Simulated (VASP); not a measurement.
# BaTe (Fm-3m) in VASP: a series of runs

The runs below take BaTe through elastic constants, with LDA.

Program: VASP 6.6.1. These are calculated values, not measurements. Logs are shortened: lines on timing, memory, paths and dates and some standing lists are left out, and cuts for length are marked.

## (1) The cell of the first run

It takes space group Fm-3m (No. 225, cubic). Conventional cell: a = 6.451 Å, b = 6.451 Å, c = 6.451 Å, α = 90.00°, β = 90.00°, γ = 90.00°. Within 4.2 Å of Ba (site symmetry m-3m) lie 6 Te at 3.23 Å. Te (site symmetry m-3m) has 6 Ba at 3.23 Å within 4.2 Å.

## (2) Elastic constants, LDA

Input file INCAR:

```
PREC = Accurate
ENCUT = 600
EDIFF = 1E-8
ISMEAR = 0
SIGMA = 0.01
LREAL = False
LASPH = True
NELM = 60
ALGO = Normal
ISIF = 3
LWAVE = False
LCHARG = True
IBRION = 6
NFREE = 2
POTIM = 0.015
NSW = 1
```

Input file KPOINTS:

```
Automatic mesh
0
Gamma
  6 6 6
```

Input file POSCAR:

```
BaTe
1.0
    0.0000000000      3.2253709585      3.2253709585
    3.2253709585      0.0000000000      3.2253709585
    3.2253709585      3.2253709585      0.0000000000
Ba Te
1 1
Direct
    0.0000000000      0.0000000000      0.0000000000
    0.5000000000      0.5000000000      0.5000000000
```

Potentials or basis: VASP PAW LDA potentials, release 64 (Ba_sv, Te).

Run with:

```
$ cat potpaw_LDA.64/Ba_sv/POTCAR potpaw_LDA.64/Te/POTCAR > POTCAR
$ mpirun -np 1 vasp_std > vasp.out
```

OUTCAR:

```text
PREC = Accurate
   ENCUT = 600
   EDIFF = 1E-8
   ISMEAR = 0
   LREAL = False
   LASPH = True
   NELM = 60
   ISIF = 3
   IBRION = 6
   NFREE = 2
   POTIM = 0.015
   NSW = 1

 ion  position               nearest neighbor table
   1  0.000  0.000  0.000-   2 3.23   2 3.23   2 3.23   2 3.23   2 3.23   2 3.23
   2  0.500  0.500  0.500-   1 3.23   1 3.23   1 3.23   1 3.23   1 3.23   1 3.23

  LATTYP: Found a face centered cubic cell.
 ALAT       =     6.4507419170

  Lattice vectors:

 A1 = (   0.0000000000,   3.2253709585,   3.2253709585)
 A2 = (   3.2253709585,   0.0000000000,   3.2253709585)
 A3 = (   3.2253709585,   3.2253709585,   0.0000000000)

Analysis of symmetry for initial positions (statically):
=====================================================================
 Subroutine PRICEL returns:
 Original cell was already a primitive cell.

 Routine SETGRP: Setting up the symmetry group for a
 face centered cubic supercell.

 Subroutine GETGRP returns: Found 48 space group operations
 (whereof 48 operations were pure point group operations)
 out of a pool of 48 trial point group operations.

The static configuration has the point symmetry O_h .

Analysis of symmetry for dynamics (positions and initial velocities):
=====================================================================
 Subroutine PRICEL returns:
 Original cell was already a primitive cell.

 Routine SETGRP: Setting up the symmetry group for a
 face centered cubic supercell.

 Subroutine GETGRP returns: Found 48 space group operations
 (whereof 48 operations were pure point group operations)
 out of a pool of 48 trial point group operations.

The dynamic configuration has the point symmetry O_h .

 Subroutine INISYM returns: Found 48 space group operations
 (whereof 48 operations are pure point group operations),
 and found     1 'primitive' translations

----------------------------------------------------------------------------------------

                                     Primitive cell

  volume of cell :      67.1072

  direct lattice vectors                    reciprocal lattice vectors
     0.000000000  3.225370959  3.225370959    -0.155020928  0.155020928  0.155020928
     3.225370959  0.000000000  3.225370959     0.155020928 -0.155020928  0.155020928
     3.225370959  3.225370959  0.000000000     0.155020928  0.155020928 -0.155020928

  length of vectors
     4.561363353  4.561363353  4.561363353     0.268504124  0.268504124  0.268504124

  position of ions in fractional coordinates (direct lattice)
     0.000000000  0.000000000  0.000000000
     0.500000000  0.500000000  0.500000000

  ion indices of the primitive-cell ions
   primitive index   ion index
                 1           1
                 2           2

----------------------------------------------------------------------------------------

 KPOINTS: Automatic mesh

Automatic generation of k-mesh.
 Grid dimensions read from file:
 generate k-points for:    6    6    6

 Generating k-lattice:

  Cartesian coordinates                     Fractional coordinates (reciprocal lattice)
    -0.025836821  0.025836821  0.025836821     0.166666667  0.000000000  0.000000000
     0.025836821 -0.025836821  0.025836821     0.000000000  0.166666667  0.000000000
     0.025836821  0.025836821 -0.025836821     0.000000000  0.000000000  0.166666667

[... 102 lines left out ...]
  --------------------------------------------------------------------------------------
  -------------------------------------------------------------------------------------
  Total        4.5588831      4.5588831      4.5588831      0.0000000      0.0000000     -0.0000000
  in kB      108.8428820    108.8428820    108.8428820      0.0000000      0.0000000     -0.0000000
  external PRESSURE =     108.8428820 kB  Pullay stress =       0.0000000 kB
[... 89 lines left out ...]
  FREE ENERGIE OF THE ION-ELECTRON SYSTEM (eV)
  ---------------------------------------------------
  free  energy   TOTEN  =        -9.1104887534 eV

  energy  without entropy=       -9.1104887534  energy(sigma->0) =       -9.11048875

[... ionic steps 4 to 14 ...]

--------------------------------------- Ionic step       15  -------------------------------------------

 number of electron      16.0000000 magnetization

------------------------ aborting loop because EDIFF is reached ----------------------------------------
[... 67 lines left out ...]
--------------------------------------- Ionic step       17  -------------------------------------------

 number of electron      16.0000000 magnetization

 Free energy of the ion-electron system (eV)
  ---------------------------------------------------
  ext. energy  EPLUGINS =         0.00000000
  ---------------------------------------------------
  free energy    TOTEN  =        -9.18841143 eV

  energy without entropy =       -9.18841143  energy(sigma->0) =       -9.18841143

 E-fermi :   4.0489     XC(G=0):  -9.5381

 val. band max:        3.9094319249   @ k =   0.0000   0.0000   0.0000
 cond. band min:       4.5955891934   @ k =   0.0000   0.5000   0.5000
 fundamental gap:      0.6861572685
 Fermi energy:         4.0488745641

 k-point     1 :       0.0000    0.0000    0.0000
  band No.  band energies     occupation
      1     -22.5670      2.00000
      2      -7.7954      2.00000
      3      -7.7950      2.00000
      4      -7.7950      2.00000
      5      -6.3323      2.00000
      6       3.9091      2.00000
      7       3.9091      2.00000
      8       3.9094      2.00000
      9       6.4323      0.00000
     10       6.4331      0.00000
     11       6.4331      0.00000
     12       7.4061      0.00000
[... 331 lines left out ...]
 k-point    24 :       0.0000   -0.3333    0.3333
  band No.  band energies     occupation
      1     -22.5022      2.00000
      2      -8.6022      2.00000
      3      -8.2041      2.00000
      4      -7.8963      2.00000
      5      -5.2361      2.00000
      6       1.7788      2.00000
      7       2.5487      2.00000
      8       2.8058      2.00000
      9       6.8866      0.00000
     10       8.7798      0.00000
     11       8.9012      0.00000
     12       9.6044      0.00000

 [... further k-points ...]

------------------------ aborting loop because EDIFF is reached ----------------------------------------

  FORCE on cell =-STRESS in cart. coord.  units (eV):
  Direction    XX          YY          ZZ          XY          YZ          ZX
  --------------------------------------------------------------------------------------
  -------------------------------------------------------------------------------------
  Total        4.5654809      4.5570171      4.5570171     -0.0000000      0.0000000      0.0000000
  in kB      109.0004038    108.7983305    108.7983305     -0.0000000      0.0000000      0.0000000
  external PRESSURE =     108.8656882 kB  Pullay stress =       0.0000000 kB
[... 17 lines left out ...]
  FREE ENERGIE OF THE ION-ELECTRON SYSTEM (eV)
  ---------------------------------------------------
  free  energy   TOTEN  =        -9.1884114296 eV

  energy  without entropy=       -9.1884114296  energy(sigma->0) =       -9.18841143

 INTERNAL STRAIN TENSORS FROM STRAINED CELLS
 ============================================

 INTERNAL STRAIN TENSOR FOR ION    1 for displacements in x,y,z  (eV/Angst):
          X           Y           Z          XY          YZ          ZX
  --------------------------------------------------------------------------------
  x     0.00000     0.00000     0.00000     0.00000     0.00000     0.00000
  y    -0.00000     0.00000     0.00000     0.00000    -0.00000     0.00000
  z     0.00000     0.00000    -0.00000     0.00000     0.00000    -0.00000

 INTERNAL STRAIN TENSORS FROM DISPLACED ATOMS
 ============================================

 INTERNAL STRAIN TENSOR FOR ION    1 for displacements in x,y,z  (eV/Angst):
          X           Y           Z          XY          YZ          ZX
  --------------------------------------------------------------------------------
  x     0.00000     0.00000     0.00000     0.00000     0.00000     0.00000
  y     0.00000     0.00000     0.00000     0.00000     0.00000     0.00000
  z     0.00000     0.00000     0.00000     0.00000     0.00000     0.00000

 INTERNAL STRAIN TENSOR FOR ION    2 for displacements in x,y,z  (eV/Angst):
          X           Y           Z          XY          YZ          ZX
  --------------------------------------------------------------------------------
  x     0.00000     0.00000     0.00000     0.00000     0.00000     0.00000
  y     0.00000     0.00000     0.00000     0.00000     0.00000     0.00000
  z     0.00000     0.00000     0.00000     0.00000     0.00000     0.00000

 Eigenvectors and eigenvalues of the dynamical matrix
 ----------------------------------------------------

   1 f  =    4.153631 THz    26.098035 2PiTHz  138.550225 cm-1    17.178031 meV
             X         Y         Z           dx          dy          dz
      0.000000  0.000000  0.000000    -0.682756   -0.080031    0.095905
      3.225371  3.225371  3.225371     0.708137    0.083007   -0.099470
[... 21 lines left out ...]
   6 f/i=    0.000482 THz     0.003028 2PiTHz    0.016074 cm-1     0.001993 meV
             X         Y         Z           dx          dy          dz
      0.000000  0.000000  0.000000     0.092549   -0.185842   -0.689303
      3.225371  3.225371  3.225371     0.089232   -0.179181   -0.664597

--------------------------------------------------------------------------------------------------------

 ELASTIC MODULI CONTR FROM IONIC RELAXATION (kBar)
 Direction    XX          YY          ZZ          XY          YZ          ZX
 --------------------------------------------------------------------------------
 XX           0.0000      0.0000      0.0000      0.0000      0.0000      0.0000
 YY           0.0000      0.0000      0.0000      0.0000      0.0000      0.0000
 ZZ           0.0000      0.0000      0.0000      0.0000      0.0000      0.0000
 XY           0.0000      0.0000      0.0000      0.0000      0.0000      0.0000
 YZ           0.0000      0.0000      0.0000      0.0000      0.0000      0.0000
 ZX           0.0000      0.0000      0.0000      0.0000      0.0000      0.0000
 --------------------------------------------------------------------------------

 TOTAL ELASTIC MODULI (kBar)
 Direction    XX          YY          ZZ          XY          YZ          ZX
 --------------------------------------------------------------------------------
 XX        1920.0243     51.2613     51.2613      0.0000      0.0000      0.0000
 YY          51.2613   1920.0243     51.2613      0.0000      0.0000     -0.0000
 ZZ          51.2613     51.2613   1920.0243      0.0000      0.0000      0.0000
 XY           0.0000      0.0000      0.0000     57.5282     -0.0000      0.0000
 YZ           0.0000      0.0000      0.0000     -0.0000     57.5282      0.0000
 ZX           0.0000     -0.0000      0.0000      0.0000      0.0000     57.5282
 --------------------------------------------------------------------------------
```

Run time: 2.7 min. Hardware: 1 thread of Intel Xeon 6975P-C (Granite Rapids), shared host; peak memory 0.27 GiB.

What came out:

```yaml
Elastic_constants_C11_C12_C44: 203, 16, 6 GPa
Voigt_bulk_modulus: 78 GPa
Highest_phonon_frequency_at_Γ_LO-TO_splitting_left_out: 139 cm⁻¹
```

Phonon frequencies in cm⁻¹ (negative: imaginary):
```tsv
q point	frequencies
(0.000, 0.000, 0.000)	0 0 0 139 139 139
```

Elastic tensor in Voigt notation (GPa, in the Cartesian axes of the cell as first typed):
```
203  16  16   0   0   0
 16 203  16   0   0   0
 16  16 203   0   0   0
  0   0   0   6   0   0
  0   0   0   0   6   0
  0   0   0   0   0   6
```

Clamped-ion elastic tensor (GPa):
```
203  16  16   0   0   0
 16 203  16   0   0   0
 16  16 203   0   0   0
  0   0   0   6   0   0
  0   0   0   0   6   0
  0   0   0   0   0   6
```

Note on the elastic constants: the cell is under a pressure of 10.9 GPa, the mean of the first three numbers on OUTCAR's first "in kB" line. By the convention of its IBRION = 6 tables, VASP leaves the pressure out of the nine constants of the upper-left block (C11, C12, …, C33). The slopes of stress against strain, which give the moduli and decide stability, include it. So 10.9 GPa was added to those nine, and the others, such as C44, are unchanged. That makes C11 203 GPa in place of 192, and the Voigt bulk modulus 78 GPa in place of 67. The table in the OUTCAR excerpt is as VASP printed it.

Caveat: the cell is under stress, which shifts elastic constants; spin-orbit coupling is left out, which moves the levels of the heavy elements.

## (3) Elastic constants, LDA

This run uses another cell than the first one, of 40.46 Å³/atom.

Input file INCAR:

```
SYSTEM = BaTe
PREC = Accurate
ENCUT = 600
EDIFF = 1E-8
ISMEAR = 0
SIGMA = 0.01
LREAL = .FALSE.
LASPH = .TRUE.
NELM = 60
ALGO = Normal
ISIF = 3
LWAVE = .FALSE.
LCHARG = .FALSE.
NBANDS = 15
IBRION = 6
NFREE = 2
POTIM = 0.015
NSW = 1
```

Input file KPOINTS:

```
regular mesh
0
G
  6 6 6
  0 0 0
```

Input file POSCAR:

```
BaTe
1.0
    0.0000000000      3.4331405669      3.4331405669
    3.4331405669      0.0000000000      3.4331405669
    3.4331405669      3.4331405669      0.0000000000
Ba Te
1 1
Direct
    0.0000000000      0.0000000000      0.0000000000
    0.5000000000      0.5000000000      0.5000000000
```

Potentials or basis: VASP PAW LDA potentials, release 64 (Ba_sv, Te).

Run with:

```
$ cat potpaw_LDA.64/Ba_sv/POTCAR potpaw_LDA.64/Te/POTCAR > POTCAR
$ mpirun -np 1 vasp_std > vasp.out
```

Run time: 5.4 min. Hardware: 1 thread of Intel Xeon 6975P-C (Granite Rapids), shared host; peak memory 0.32 GiB.

It converged, with:

```yaml
Elastic_constants_C11_C12_C44: 93, 9, 11 GPa
Voigt_bulk_modulus: 37 GPa
Highest_phonon_frequency_at_Γ_LO-TO_splitting_left_out: 102 cm⁻¹
```

Phonon frequencies in cm⁻¹ (negative: imaginary):
```csv
q point,frequencies
"(0.000, 0.000, 0.000)",0 0 0 102 102 102
```

Elastic tensor in Voigt notation (GPa, in the Cartesian axes of the cell as first typed):
```
93  9  9  0  0  0
 9 93  9  0  0  0
 9  9 93  0  0  0
 0  0  0 11  0  0
 0  0  0  0 11  0
 0  0  0  0  0 11
```

Clamped-ion elastic tensor (GPa):
```
93  9  9  0  0  0
 9 93  9  0  0  0
 9  9 93  0  0  0
 0  0  0 11  0  0
 0  0  0  0 11  0
 0  0  0  0  0 11
```

Caveat: spin-orbit coupling is left out, which moves the levels of the heavy elements.
